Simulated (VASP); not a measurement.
# Ga (P6_3/mmc) in VASP: relaxation of cell and atoms with PBEsol

Aim: the relaxation of cell and atoms of Ga with PBEsol.

Program: VASP 6.6.1. These are calculated values, not measurements. Logs are shortened: lines on timing, memory, paths and dates and some standing lists are left out, and cuts for length are marked.

## (1) The cell of the first run

Symmetry: P6_3/mmc, No. 194, hexagonal system. The conventional cell has a = 2.934 Å, b = 2.934 Å, c = 4.762 Å, α = 90.00°, β = 90.00°, γ = 120.00°. Ga (site symmetry -6m2) has 12 Ga at 2.92 to 2.93 Å within 3.8 Å.

This isn't the form of Ga at room conditions, which is orthorhombic.

## (2) Relaxation of cell and atoms, PBEsol

INCAR reads:

```
PREC = Accurate ; ENCUT = 500
EDIFF = 1E-7 ; ISMEAR = -1
SIGMA = 0.05 ; LREAL = False
LASPH = True ; NELM = 120
ALGO = Normal ; ISIF = 3
LWAVE = False ; LCHARG = False
GGA = PS ; IBRION = 2
NSW = 60 ; EDIFFG = -0.03
GGA_COMPAT = False ; NELMIN = 4
```

KPOINTS reads:

```
regular mesh
0
Gamma
  9 9 5
```

POSCAR reads:

```
Ga
1.0
    2.9338843584      0.0000000000      0.0000000000
   -1.4669421792      2.5408183862      0.0000000000
    0.0000000000      0.0000000000      4.7618653817
Ga
2
Direct
    0.3333333333      0.6666666667      0.2500000000
    0.6666666667      0.3333333333      0.7500000000
```

Potentials or basis: VASP PAW PBE potentials, release 64 (Ga_d).

On the command line:

```console
$ cat potpaw_PBE.64/Ga_d/POTCAR > POTCAR
$ mpirun -np 1 vasp_std > vasp.out
```

OUTCAR:

```text
PREC = Accurate
   ENCUT = 500
   EDIFF = 1E-7
   ISMEAR = -1
   LREAL = False
   LASPH = True
   NELM = 120
   ISIF = 3
   GGA = PS
   IBRION = 2
   NSW = 60
   EDIFFG = -0.03
   NELMIN = 4

 ion  position               nearest neighbor table
   1  0.333  0.667  0.250-
   2  0.667  0.333  0.750-

  LATTYP: Found a hexagonal cell.
 ALAT       =     2.9338843584
 C/A-ratio  =     1.6230583077

  Lattice vectors:

 A1 = (   2.9338843584,   0.0000000000,   0.0000000000)
 A2 = (  -1.4669421792,   2.5408183862,   0.0000000000)
 A3 = (   0.0000000000,   0.0000000000,   4.7618653817)

Analysis of symmetry for initial positions (statically):
=====================================================================
 Subroutine PRICEL returns:
 Original cell was already a primitive cell.

 Routine SETGRP: Setting up the symmetry group for a
 hexagonal supercell.

 Subroutine GETGRP returns: Found 24 space group operations
 (whereof 12 operations were pure point group operations)
 out of a pool of 24 trial point group operations.

The static configuration has the point symmetry D_3d.
 The point group associated with its full space group is D_6h.

Analysis of symmetry for dynamics (positions and initial velocities):
=====================================================================
 Subroutine PRICEL returns:
 Original cell was already a primitive cell.

 Routine SETGRP: Setting up the symmetry group for a
 hexagonal supercell.

 Subroutine GETGRP returns: Found 24 space group operations
 (whereof 12 operations were pure point group operations)
 out of a pool of 24 trial point group operations.

The dynamic configuration has the point symmetry D_3d.
 The point group associated with its full space group is D_6h.

 Subroutine INISYM returns: Found 24 space group operations
 (whereof 12 operations are pure point group operations),
 and found     1 'primitive' translations

----------------------------------------------------------------------------------------

                                     Primitive cell

  volume of cell :      35.4972

  direct lattice vectors                    reciprocal lattice vectors
     2.933884358  0.000000000  0.000000000     0.340845063  0.196786989  0.000000000
    -1.466942179  2.540818386  0.000000000     0.000000000  0.393573978  0.000000000
     0.000000000  0.000000000  4.761865382     0.000000000  0.000000000  0.210001737

  length of vectors
     2.933884358  2.933884358  4.761865382     0.393573978  0.393573978  0.210001737

  position of ions in fractional coordinates (direct lattice)
     0.333333333  0.666666667  0.250000000
     0.666666667  0.333333333  0.750000000

  ion indices of the primitive-cell ions
   primitive index   ion index
                 1           1
                 2           2

----------------------------------------------------------------------------------------

 KPOINTS: regular mesh

Automatic generation of k-mesh.
 Grid dimensions read from file:
 generate k-points for:    9    9    5

 Generating k-lattice:

  Cartesian coordinates                     Fractional coordinates (reciprocal lattice)
     0.037871674  0.021865221  0.000000000     0.111111111  0.000000000  0.000000000
     0.000000000  0.043730442  0.000000000     0.000000000  0.111111111  0.000000000
     0.000000000  0.000000000  0.042000347     0.000000000  0.000000000  0.200000000

  Length of vectors
     0.043730442  0.043730442  0.042000347

  Shift w.r.t. Gamma in fractional coordinates (k-lattice)
     0.000000000  0.000000000  0.000000000

 Subroutine IBZKPT returns following result:
 ===========================================

 Found     36 irreducible k-points:

 Following reciprocal coordinates:
            Coordinates               Weight
  0.000000  0.000000  0.000000      1.000000
  0.111111 -0.000000  0.000000      6.000000
  0.222222 -0.000000  0.000000      6.000000
  0.333333 -0.000000  0.000000      6.000000
  0.444444 -0.000000  0.000000      6.000000
  0.111111  0.111111  0.000000      6.000000
[... 16 lines left out ...]
  0.333333  0.222222  0.200000     24.000000
  0.333333  0.333333  0.200000      4.000000
 [... further k-points ...]
   k-points           NKPTS =     36   k-points in BZ     NKDIM =     36   number of bands    NBANDS=     17
   number of dos      NEDOS =    301   number of ions     NIONS =      2
   total plane-waves  NPLWV =  20736
   dimension x,y,z NGX =    24 NGY =   24 NGZ =   36
   dimension x,y,z NGXF=    48 NGYF=   48 NGZF=   72
   ions per type =               2
   NGX,Y,Z   is equivalent  to a cutoff of  13.60, 13.60, 12.57 a.u.
   NGXF,Y,Z  is equivalent  to a cutoff of  27.20, 27.20, 25.14 a.u.
 SYSTEM =  unknown system
   PREC   = accura    normal or accurate (medium, high low for compatibility)
   ISTART =      0    job   : 0-new  1-cont  2-samecut
   ICHARG =      2    charge: 1-file 2-atom 10-const
   ISPIN  =      1    spin polarized calculation?
   LNONCOLLINEAR =      F non collinear calculations
   LSORBIT =      F    spin-orbit coupling
   LASPH  =      T    aspherical Exc in radial PAW
   ENCUT  =  500.0 eV  36.75 Ry    6.06 a.u.   5.35  5.35  8.68*2*pi/ulx,y,z
   NELM   =    120;   NELMIN=  4; NELMDL= -5     # of ELM steps
   EDIFF  = 0.1E-06   stopping-criterion for ELM
   LREAL  =      F    real-space projection
   EDIFFG = -.3E-01   stopping-criterion for IOM
   NSW    =     60    number of steps for IOM
   IBRION =      2    ionic relax: 0-MD 1-quasi-New 2-CG
   NFREE  =      1    steps in history (QN), initial steepest desc. (CG)
   ISIF   =      3    stress and relaxation
   ISYM   =      2    0-nonsym 1-usesym 2-fastsym
   POTIM  = 0.5000    time-step for ionic-motion
   TEBEG  =    0.0;   TEEND  =   0.0 temperature during run
   PSTRESS=    0.0 pullay stress
   NELECT =      26.0000    total number of electrons
   NUPDOWN=      -1.0000    fix difference up-down
   EMIN   =  10.00;   EMAX   =-10.00  energy-range for DOS
   EFERMI =   0.00;   METHOD = LEGACY
   ISMEAR =    -1;   SIGMA  =   0.05  broadening in eV -4-tet -1-fermi 0-gaus
   EFERMI_NEDOS =   21; number of points for ismear=-14 and -15
   IALGO  =     38    algorithm
   IMIX   =      4    mixing-type and parameters
     AMIX     =   0.40;   BMIX     =  1.00
     AMIX_MAG =   1.60;   BMIX_MAG =  1.00
  volume/ion in A,a.u.               =      17.75       119.77
  Fermi-wavevector in a.u.,A,eV,Ry     =   1.475711  2.788690 29.629727  2.177724
  Thomas-Fermi vector in A             =   2.590327
   LORBIT       =      0    0 simple, 1 ext, 2 COOP (PROOUT), +10 PAW based schemes
   GGA     = PS    functional components
   LHFCALC =     F    Hartree Fock is set to
   AEXX    =    0.0000 exact exchange contribution
   IVDW    =     0    specifies the selected vdW correction
   LEPSILON=     F    determine dielectric tensor
   LRPA    =     F    only Hartree local field effects (RPA)
 conjugate gradient relaxation of ions
 non-spin polarized calculation
  energy-cutoff  :      500.00
  volume of cell :       35.50
 maximum number of plane-waves:       917
 NGX is ok and might be reduce to    24

 number of electron      25.9999990 magnetization

 Free energy of the ion-electron system (eV)
  ---------------------------------------------------
  ext. energy  EPLUGINS =         0.00000000
  ---------------------------------------------------
  free energy    TOTEN  =        -6.63390839 eV

  energy without entropy =       -6.62892204  energy(sigma->0) =       -6.63141521

 E-fermi :   5.9915     XC(G=0): -11.4631

 val. band max:        5.9615790792   @ k =   0.3333   0.3333   0.4000
 cond. band min:       6.1438374051   @ k =   0.3333   0.1111   0.4000
 fundamental gap:      0.1822583258
 Fermi energy:         5.9914919826

 k-point     1 :       0.0000    0.0000    0.0000
  band No.  band energies     occupation
      1      -9.0097      2.00000
      2      -8.9053      2.00000
      3      -8.8933      2.00000
      4      -8.8933      2.00000
      5      -8.8661      2.00000
      6      -8.8661      2.00000
[... 9 lines left out ...]
     16      18.1163      0.00000
     17      18.1166      0.00000

 k-point     2 :       0.1111   -0.0000    0.0000
  band No.  band energies     occupation
      1      -8.9938      2.00000
      2      -8.9228      2.00000
      3      -8.8739      2.00000
      4      -8.8656      2.00000
      5      -8.8607      2.00000
      6      -8.8406      2.00000
[... 9 lines left out ...]
     16      16.8693      0.00000
     17      18.8672      0.00000

 k-point     3 :       0.2222   -0.0000    0.0000
  band No.  band energies     occupation
      1      -9.0101      2.00000
      2      -8.9150      2.00000
      3      -8.8859      2.00000
      4      -8.8724      2.00000
      5      -8.8575      2.00000
      6      -8.8029      2.00000
[... 9 lines left out ...]
     16      14.4489      0.00000
     17      16.0816      0.00000

 k-point     4 :       0.3333   -0.0000    0.0000
  band No.  band energies     occupation
      1      -9.0579      2.00000
      2      -8.9553      2.00000
      3      -8.9378      2.00000
      4      -8.8860      2.00000
      5      -8.8271      2.00000
      6      -8.7838      2.00000
[... 9 lines left out ...]
     16      11.7503      0.00000
     17      12.7136      0.00000
[... 343 lines left out ...]
      1      -8.9904      2.00000
      2      -8.9513      2.00000
      3      -8.9257      2.00000
      4      -8.9191      2.00000
      5      -8.8340      2.00000
      6      -8.7943      2.00000
[... 9 lines left out ...]
     16       9.9198      0.00000
     17      11.0129      0.00000

 k-point    23 :       0.3333    0.2222    0.2000
  band No.  band energies     occupation
      1      -9.0053      2.00000
      2      -8.9691      2.00000
      3      -8.9238      2.00000
      4      -8.8891      2.00000
      5      -8.8533      2.00000
      6      -8.7748      2.00000
[... 9 lines left out ...]
     16       9.4877      0.00000
     17      10.3177      0.00000

 k-point    24 :       0.3333    0.3333    0.2000
  band No.  band energies     occupation
      1      -8.9992      2.00000
      2      -8.9347      2.00000
      3      -8.9347      2.00000
      4      -8.8340      2.00000
      5      -8.8306      2.00000
      6      -8.8306      2.00000
[... 9 lines left out ...]
     16       7.6526      0.00000
     17      11.7178      0.00000

 [... further k-points ...]

------------------------ aborting loop because EDIFF is reached ----------------------------------------

  FORCE on cell =-STRESS in cart. coord.  units (eV):
  Direction    XX          YY          ZZ          XY          YZ          ZX
  --------------------------------------------------------------------------------------
  -------------------------------------------------------------------------------------
  Total        0.0161269      0.0161269      0.0096874      0.0000000      0.0000000      0.0000000
  in kB        0.7278916      0.7278916      0.4372436      0.0000000      0.0000000      0.0000000
  external PRESSURE =       0.6310089 kB  Pullay stress =       0.0000000 kB

 VOLUME and BASIS-vectors are now :
 -----------------------------------------------------------------------------
  energy-cutoff  :      500.00
  volume of cell :       35.50
      direct lattice vectors                 reciprocal lattice vectors
     2.933884358  0.000000000  0.000000000     0.340845063  0.196786989  0.000000000
    -1.466942179  2.540818386  0.000000000     0.000000000  0.393573978  0.000000000
     0.000000000  0.000000000  4.761865382     0.000000000  0.000000000  0.210001737

 POSITION                                       TOTAL-FORCE (eV/Angst)
 -----------------------------------------------------------------------------------
     -0.00000      1.69388      1.19047         0.000000     -0.000000      0.000000
      1.46694      0.84694      3.57140        -0.000000      0.000000      0.000000
 -----------------------------------------------------------------------------------
    total drift:                               -0.000000      0.000000      0.000000

  FREE ENERGIE OF THE ION-ELECTRON SYSTEM (eV)
  ---------------------------------------------------
  free  energy   TOTEN  =        -6.6339083852 eV

  energy  without entropy=       -6.6289220379  energy(sigma->0) =       -6.63141521

 reached required accuracy - stopping structural energy minimisation
```

Wall time 22 s (1 thread of Intel Xeon 8481C, shared host); peak memory 0.16 GiB.

What came out:

* Free energy: -6.6339 eV
* Pressure after relaxing: 0.1 GPa
* Band gap on the k mesh: zero (bands 13 and 14 overlap by 5.31 eV)

Final structure:
```cif
data_structure
_symmetry_space_group_name_H-M 'P 1'
_symmetry_Int_Tables_number 1
_cell_length_a 2.9339
_cell_length_b 2.9339
_cell_length_c 4.7619
_cell_angle_alpha 90.000
_cell_angle_beta 90.000
_cell_angle_gamma 120.000
_cell_volume 35.50
loop_
_atom_site_label
_atom_site_type_symbol
_atom_site_fract_x
_atom_site_fract_y
_atom_site_fract_z
_atom_site_occupancy
Ga1 Ga 0.33333 0.66667 0.25000 1
Ga2 Ga 0.66667 0.33333 0.75000 1
```

Levels at points of the mesh, in eV from the Fermi level:
```tsv
k point	band 9	band 10	band 11	band 12	band 13	band 14	band 15	band 16	band 17
(0.00, 0.00, 0.00)	-14.65	-14.65	-11.54	-4.94	-4.25	10.08	10.08	12.12	12.13
```

Caveat: the PAW data sets were made with another functional, which shifts forces and pressure a little.

The gap in the log of VASP goes by the Fermi energy; the results here count the filled bands.